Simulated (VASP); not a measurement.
# Ti4C in VASP: a series of runs

The runs below take Ti4C through single point, relaxation of the atoms, with PBE.

Program: VASP 6.6.1. These are calculated values, not measurements. Logs are shortened: lines on timing, memory, paths and dates and some standing lists are left out, and cuts for length are marked.

### Step 1. The cell of the first run

The cell holds a slab with vacuum, 5 atoms: a = 2.908 Å, b = 4.112 Å, c = 19.654 Å, α = 90.00°, β = 90.00°, γ = 90.00°.

### Step 2. Single point, PBE

Input file INCAR:

```
SYSTEM = Ti4C
PREC = Accurate
ENCUT = 520
EDIFF = 1E-6
ISMEAR = 0
SIGMA = 0.1
LREAL = .FALSE.
LASPH = .TRUE.
NELM = 60
ALGO = Normal
ISIF = 2
LWAVE = .FALSE.
LCHARG = .TRUE.
LDIPOL = .TRUE.
IDIPOL = 3
DIPOL = 0.5 0.5 0.348
GGA = PE
LELF = .TRUE.
LVHAR = .TRUE.
LVACPOTAV = .TRUE.
NBANDS = 34
```

Input file KPOINTS:

```
regular mesh
0
G
  9 7 1
  0 0 0
```

Input file POSCAR:

```
Ti4C
1.0
    2.9076478547      0.0000000000      0.0000000000
    0.0000000000      4.1120350307      0.0000000000
    0.0000000000      0.0000000000     19.6538060989
Ti C
4 1
Direct
    0.5000000000      0.5000000000      0.2035229197
    0.0000000000      0.0000000000      0.2774945423
    0.5000000000      0.5000000000      0.3439527020
    0.0000000000      0.0000000000      0.4148716059
    0.1666666667      0.1000000000      0.5014964855
```

Potentials or basis: VASP PAW PBE potentials, release 64 (Ti_sv, C).

Launch:

```bash
cat potpaw_PBE.64/Ti_sv/POTCAR potpaw_PBE.64/C/POTCAR > POTCAR
mpirun -np 1 vasp_std > vasp.out
```

OUTCAR:

```text
SYSTEM = Ti4C
   PREC = Accurate
   ENCUT = 520
   EDIFF = 1E-6
   ISMEAR = 0
   LREAL = .FALSE.
   LASPH = .TRUE.
   NELM = 60
   ISIF = 2
   GGA = PE

 ion  position               nearest neighbor table
   1  0.500  0.500  0.204-   3 2.76   2 2.91   2 2.91   2 2.91   2 2.91
   2  0.000  0.000  0.277-   4 2.70   3 2.84   3 2.84   3 2.84   3 2.84   1 2.91   1 2.91   1 2.91
                             1 2.91
   3  0.500  0.500  0.344-   1 2.76   2 2.84   2 2.84   2 2.84   2 2.84   4 2.88   4 2.88   4 2.88
                             4 2.88
   4  0.000  0.000  0.415-   5 1.82   2 2.70   3 2.88   3 2.88   3 2.88   3 2.88
   5  0.167  0.100  0.501-   4 1.82

  LATTYP: Found a simple orthorhombic cell.
 ALAT       =     2.9076478547
 B/A-ratio  =     1.4142135624
 C/A-ratio  =     6.7593488211

  Lattice vectors:

 A1 = (   2.9076478547,   0.0000000000,   0.0000000000)
 A2 = (   0.0000000000,   4.1120350307,   0.0000000000)
 A3 = (   0.0000000000,   0.0000000000,  19.6538060989)

Analysis of symmetry for initial positions (statically):
=====================================================================
 Subroutine PRICEL returns:
 Original cell was already a primitive cell.

 Routine SETGRP: Setting up the symmetry group for a
 simple orthorhombic supercell.

 Subroutine GETGRP returns: Found  1 space group operations
 (whereof  1 operations were pure point group operations)
 out of a pool of  8 trial point group operations.

The static configuration has the point symmetry C_1 .

Analysis of symmetry for dynamics (positions and initial velocities):
=====================================================================
 Subroutine PRICEL returns:
 Original cell was already a primitive cell.

 Routine SETGRP: Setting up the symmetry group for a
 simple orthorhombic supercell.

 Subroutine GETGRP returns: Found  1 space group operations
 (whereof  1 operations were pure point group operations)
 out of a pool of  8 trial point group operations.

The dynamic configuration has the point symmetry C_1 .

 Subroutine INISYM returns: Found  1 space group operations
 (whereof  1 operations are pure point group operations),
 and found     1 'primitive' translations

----------------------------------------------------------------------------------------

                                     Primitive cell

  volume of cell :     234.9878

  direct lattice vectors                    reciprocal lattice vectors
     2.907647855  0.000000000  0.000000000     0.343920602  0.000000000  0.000000000
     0.000000000  4.112035031  0.000000000     0.000000000  0.243188590  0.000000000
     0.000000000  0.000000000 19.653806099     0.000000000  0.000000000  0.050880730

  length of vectors
     2.907647855  4.112035031 19.653806099     0.343920602  0.243188590  0.050880730

  position of ions in fractional coordinates (direct lattice)
     0.500000000  0.500000000  0.203522920
     0.000000000  0.000000000  0.277494542
     0.500000000  0.500000000  0.343952702
     0.000000000  0.000000000  0.414871606
     0.166666667  0.100000000  0.501496485

  ion indices of the primitive-cell ions
   primitive index   ion index
                 1           1
                 2           2
                 3           3
                 4           4
                 5           5

----------------------------------------------------------------------------------------

 KPOINTS: regular mesh

Automatic generation of k-mesh.
 Grid dimensions read from file:
 generate k-points for:    9    7    1

 Generating k-lattice:

  Cartesian coordinates                     Fractional coordinates (reciprocal lattice)
     0.038213400  0.000000000  0.000000000     0.111111111  0.000000000  0.000000000
     0.000000000  0.034741227  0.000000000     0.000000000  0.142857143  0.000000000
     0.000000000  0.000000000  0.050880730     0.000000000  0.000000000  1.000000000

  Length of vectors
     0.038213400  0.034741227  0.050880730

  Shift w.r.t. Gamma in fractional coordinates (k-lattice)
     0.000000000  0.000000000  0.000000000

 Subroutine IBZKPT returns following result:
 ===========================================

 Found     32 irreducible k-points:

 Following reciprocal coordinates:
            Coordinates               Weight
  0.000000  0.000000  0.000000      1.000000
  0.111111  0.000000  0.000000      2.000000
  0.222222  0.000000  0.000000      2.000000
  0.333333  0.000000  0.000000      2.000000
  0.444444  0.000000  0.000000      2.000000
  0.000000  0.142857  0.000000      2.000000
[... 16 lines left out ...]
  0.444444 -0.285714  0.000000      2.000000
  0.000000  0.428571  0.000000      2.000000
 [... further k-points ...]
   k-points           NKPTS =     32   k-points in BZ     NKDIM =     32   number of bands    NBANDS=     34
   number of dos      NEDOS =    301   number of ions     NIONS =      5
   total plane-waves  NPLWV = 115200
   dimension x,y,z NGX =    24 NGY =   32 NGZ =  150
   dimension x,y,z NGXF=    48 NGYF=   64 NGZF=  300
   ions per type =               4   1
   NGX,Y,Z   is equivalent  to a cutoff of  13.72, 12.94, 12.69 a.u.
   NGXF,Y,Z  is equivalent  to a cutoff of  27.44, 25.87, 25.38 a.u.
 SYSTEM =  Ti4C
   PREC   = accura    normal or accurate (medium, high low for compatibility)
   ISTART =      0    job   : 0-new  1-cont  2-samecut
   ICHARG =      2    charge: 1-file 2-atom 10-const
   ISPIN  =      1    spin polarized calculation?
   LNONCOLLINEAR =      F non collinear calculations
   LSORBIT =      F    spin-orbit coupling
   LASPH  =      T    aspherical Exc in radial PAW
   ENCUT  =  520.0 eV  38.22 Ry    6.18 a.u.   5.41  7.65 36.54*2*pi/ulx,y,z
   NELM   =     60;   NELMIN=  2; NELMDL= -5     # of ELM steps
   EDIFF  = 0.1E-05   stopping-criterion for ELM
   LREAL  =      F    real-space projection
   EDIFFG = 0.1E-04   stopping-criterion for IOM
   NSW    =      0    number of steps for IOM
   IBRION =     -1    ionic relax: 0-MD 1-quasi-New 2-CG
   NFREE  =      0    steps in history (QN), initial steepest desc. (CG)
   ISIF   =      2    stress and relaxation
   ISYM   =      2    0-nonsym 1-usesym 2-fastsym
   POTIM  = 0.5000    time-step for ionic-motion
   TEBEG  =    0.0;   TEEND  =   0.0 temperature during run
   PSTRESS=    0.0 pullay stress
   NELECT =      52.0000    total number of electrons
   NUPDOWN=      -1.0000    fix difference up-down
   EMIN   =  10.00;   EMAX   =-10.00  energy-range for DOS
   EFERMI =   0.00;   METHOD = LEGACY
   ISMEAR =     0;   SIGMA  =   0.10  broadening in eV -4-tet -1-fermi 0-gaus
   EFERMI_NEDOS =   21; number of points for ismear=-14 and -15
   IALGO  =     38    algorithm
   IMIX   =      4    mixing-type and parameters
     AMIX     =   0.40;   BMIX     =  1.00
     AMIX_MAG =   1.60;   BMIX_MAG =  1.00
  volume/ion in A,a.u.               =      47.00       317.16
  Fermi-wavevector in a.u.,A,eV,Ry     =   0.990210  1.871226 13.340741  0.980517
  Thomas-Fermi vector in A             =   2.121865
   LORBIT       =      0    0 simple, 1 ext, 2 COOP (PROOUT), +10 PAW based schemes
   GGA     = PE    functional components
   LHFCALC =     F    Hartree Fock is set to
   AEXX    =    0.0000 exact exchange contribution
   IVDW    =     0    specifies the selected vdW correction
   LEPSILON=     F    determine dielectric tensor
   LRPA    =     F    only Hartree local field effects (RPA)
 non-spin polarized calculation
 Gauss-broadening in eV      SIGMA  =   0.10
  energy-cutoff  :      520.00
  volume of cell :      234.99
 maximum number of plane-waves:      6369
 NGX is ok and might be reduce to    24

 number of electron      52.0000014 magnetization

 dipolmoment           0.000000      0.000000      0.228649 electrons x Angstroem

 Free energy of the ion-electron system (eV)
  ---------------------------------------------------
  ext. energy  EPLUGINS =         0.00000000
  ---------------------------------------------------
  free energy    TOTEN  =       -33.26087077 eV

  energy without entropy =      -33.23387804  energy(sigma->0) =      -33.24737441

 E-fermi :  -0.7630     XC(G=0):  -4.9071

 val. band max:       -0.7787869209   @ k =   0.4444  -0.2857   0.0000
 cond. band min:      -0.7462624345   @ k =   0.3333  -0.1429   0.0000
 fundamental gap:      0.0325244864
 Fermi energy:        -0.7630165840

 k-point     1 :       0.0000    0.0000    0.0000
  band No.  band energies     occupation
      1     -57.7504      2.00000
      2     -57.4787      2.00000
      3     -57.3712      2.00000
      4     -56.7712      2.00000
      5     -34.1787      2.00000
      6     -34.0898      2.00000
[... 26 lines left out ...]
     33       0.9123      0.00000
     34       1.2026      0.00000

 k-point     2 :       0.1111    0.0000    0.0000
  band No.  band energies     occupation
      1     -57.7451      2.00000
      2     -57.4711      2.00000
      3     -57.3698      2.00000
      4     -56.7668      2.00000
      5     -34.1762      2.00000
      6     -34.0752      2.00000
[... 26 lines left out ...]
     33       1.0707      0.00000
     34       1.1880      0.00000

 k-point     3 :       0.2222    0.0000    0.0000
  band No.  band energies     occupation
      1     -57.7317      2.00000
      2     -57.4508      2.00000
      3     -57.3673      2.00000
      4     -56.7554      2.00000
      5     -34.1716      2.00000
      6     -34.0379      2.00000
[... 26 lines left out ...]
     33       1.0172      0.00000
     34       1.0751      0.00000
[... 704 lines left out ...]
 k-point    23 :       0.4444   -0.2857    0.0000
  band No.  band energies     occupation
      1     -57.7061      2.00000
      2     -57.3972      2.00000
      3     -57.3772      2.00000
      4     -56.7338      2.00000
      5     -34.1576      2.00000
      6     -34.0655      2.00000
[... 26 lines left out ...]
     33       0.8998      0.00000
     34       1.0807      0.00000

 k-point    24 :       0.0000    0.4286    0.0000
  band No.  band energies     occupation
      1     -57.7449      2.00000
      2     -57.4407      2.00000
      3     -57.4118      2.00000
      4     -56.7738      2.00000
      5     -34.2318      2.00000
      6     -34.0694      2.00000
[... 26 lines left out ...]
     33       0.7445      0.00000
     34       1.0538      0.00000

 [... further k-points ...]

------------------------ aborting loop because EDIFF is reached ----------------------------------------

  FORCE on cell =-STRESS in cart. coord.  units (eV):
  Direction    XX          YY          ZZ          XY          YZ          ZX
  --------------------------------------------------------------------------------------
  -------------------------------------------------------------------------------------
  Total       -0.1764707     -2.4220309     -0.3338683      0.3253544      1.0204273      2.6172031
  in kB       -1.2032002    -16.5137222     -2.2763574      2.2183085      6.9574062     17.8444318
  external PRESSURE =      -6.6644266 kB  Pullay stress =       0.0000000 kB

 VOLUME and BASIS-vectors are now :
 -----------------------------------------------------------------------------
  energy-cutoff  :      520.00
  volume of cell :      234.99
      direct lattice vectors                 reciprocal lattice vectors
     2.907647855  0.000000000  0.000000000     0.343920602  0.000000000  0.000000000
     0.000000000  4.112035031  0.000000000     0.000000000  0.243188590  0.000000000
     0.000000000  0.000000000 19.653806099     0.000000000  0.000000000  0.050880730

 POSITION                                       TOTAL-FORCE (eV/Angst)
 -----------------------------------------------------------------------------------
      1.45382      2.05602      4.00000        -0.000630     -0.066420      0.417599
      0.00000      0.00000      5.45382        -0.184802      0.160894     -0.309574
      1.45382      2.05602      6.75998         0.255443     -0.194498     -0.337729
      0.00000      0.00000      8.15381        -1.521835     -0.433257      0.170247
      0.48461      0.41120      9.85631         1.451824      0.533282      0.059457
 -----------------------------------------------------------------------------------
    total drift:                                0.000021      0.000025      0.001164

  FREE ENERGIE OF THE ION-ELECTRON SYSTEM (eV)
  ---------------------------------------------------
  free  energy   TOTEN  =       -33.2608707711 eV

  energy  without entropy=      -33.2338780447  energy(sigma->0) =      -33.24737441

 vacuum level on the upper side and lower side of the slab         6.001         2.541
```

Wall time 4.5 min (1 thread of AMD EPYC 9R45 (Zen 5), shared host); peak memory 0.42 GiB.

Results:

* Free energy: -33.2609 eV
* Largest force: 1.591 eV/Å
* Band gap on the k mesh: zero (bands 26 and 27 overlap by 0.56 eV)

Forces in eV/Å, atoms in the order of the input:
```
Ti  -0.001 -0.066  0.418
Ti  -0.185  0.161 -0.310
Ti   0.255 -0.194 -0.338
Ti  -1.522 -0.433  0.170
C    1.452  0.533  0.059
```

### Step 3. Relaxation of the atoms, PBE

Input file INCAR:

```
PREC     = Accurate       # precision mode
ENCUT    = 520            # plane-wave cutoff, eV
EDIFF    = 1E-6           # SCF threshold, eV
ISMEAR   = 0              # smearing method
SIGMA    = 0.1            # smearing width, eV
LREAL    = F              # projectors in reciprocal space
LASPH    = T              # aspherical terms in the spheres
NELM     = 80             # most SCF steps
ALGO     = Normal         # electronic algorithm
ISIF     = 2              # what is computed and relaxed
LWAVE    = F              # write WAVECAR
LCHARG   = F              # write CHGCAR
LDIPOL   = T            
IDIPOL   = 3            
DIPOL    = 0.5 0.5 0.343
GGA      = PE             # functional
IBRION   = 2              # ionic algorithm
NSW      = 36             # ionic steps
EDIFFG   = -0.025         # ionic threshold
KPAR     = 4
```

Input file KPOINTS:

```
Automatic mesh
0
Gamma
  9 7 1
```

Input file POSCAR:

```
Ti4C
1.0
    2.9076478547      0.0000000000      0.0000000000
    0.0000000000      4.1120350307      0.0000000000
    0.0000000000      0.0000000000     19.6538060989
Ti C
4 1
Selective dynamics
Direct
    0.5000000000      0.5000000000      0.2035229197  F F F
    0.0000000000      0.0000000000      0.2774945423  F F F
    0.5000000000      0.5000000000      0.3439527020  F F F
    0.0000000000      0.0000000000      0.4148716059  F F F
    0.1666666667      0.4000000000      0.4728756380  F F T
```

Potentials or basis: VASP PAW PBE potentials, release 64 (Ti_sv, C).

Launch:

```bash
cat potpaw_PBE.64/Ti_sv/POTCAR potpaw_PBE.64/C/POTCAR > POTCAR
mpirun -np 4 vasp_std > vasp.out
```

Run time: 26 min. Hardware: 4 MPI ranks of AMD EPYC 7R43 (Zen 3), shared host; peak memory 0.4 GiB.

Results (log left out):

```
Free energy            : -36.6167 eV
Band gap on the k mesh : zero (bands 26 and 27 overlap by 0.34 eV)
```

Final structure:
```xyz
5
Lattice="2.9076 0.0000 0.0000 0.0000 4.1120 0.0000 0.0000 0.0000 19.6538" Properties=species:S:1:pos:R:3 pbc="T T T"
Ti    1.4538    2.0560    4.0000
Ti    0.0000    0.0000    5.4538
Ti    1.4538    2.0560    6.7600
Ti    0.0000    0.0000    8.1538
C     0.4846    1.6448    8.4992
```

Levels at points of the mesh, in eV from the Fermi level:
```tsv
k point	band 24	band 25	band 26	band 27	band 28	band 29
(0.00, 0.00, 0.00)	-1.28	-0.11	0.14	0.33	0.45	0.55
```

The gap in the log of VASP goes by the Fermi energy; the results here count the filled bands.